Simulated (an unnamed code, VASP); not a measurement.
**B2SbI3 in VASP and in the unnamed code**

```
B Sb I
1.0
     7.64000    0.00000    0.00000
    -3.82000    6.61644    0.00000
     0.00000    0.00000    3.48605
B Sb I
2 1 3
Direct
  0.00000 0.00000 0.24122
  0.00000 0.00000 0.75878
  0.66667 0.33333 0.00000
  0.17942 0.82058 0.00000
  0.17942 0.35884 0.00000
  0.64116 0.82058 0.00000
```

Alike in both runs: task relaxation of cell and atoms; functional PBE; k mesh 6 × 6 × 12; occupations gaussian, width 0.1 eV; no spin polarisation.

|  | VASP | unnamed code |
| --- | --- | --- |
| version | VASP 6.6.1 | unnamed code |
| potentials or method | VASP PAW PBE potentials, release 64 (B, Sb, I) | scalar-relativistic, plane waves, PAW |
| plane-wave cutoff (eV) | 600 | 420 |
| valence electrons in the cell | 32 | 72 |

|  | VASP | unnamed code | unnamed code less VASP |
| --- | --- | --- | --- |
| gap on the k mesh at the Fermi level, each at its own relaxed structure (eV) | none | none | - |
| relaxed volume (Å³/atom) | 29.34 | 29.44 | +0.107 |
| relaxed length of the cell vector where the two differ most in proportion (Å) | 7.613 | 7.626 | +0.0123 |

A gap of «none» marks a metal or a gap that the smearing closes. VASP's potentials hold 32 valence electrons a cell and the unnamed code's 72, so a difference there can come from the potentials and not from the codes.

Spin-orbit coupling is off throughout.

How long it took:

- unnamed code: 147 s of wall time on 1 thread of an Intel Xeon at 2.7 GHz, started by `dft run input.yaml --threads 1 --pin off --max-ram 2560MiB --backend cpu --events-out ev --progress --plain --runs-dir out`.

Each time is that of a single run on a shared host, so it is rough. The unnamed code's time covers its whole relaxation, of 4 steps. The unnamed code was a development build.
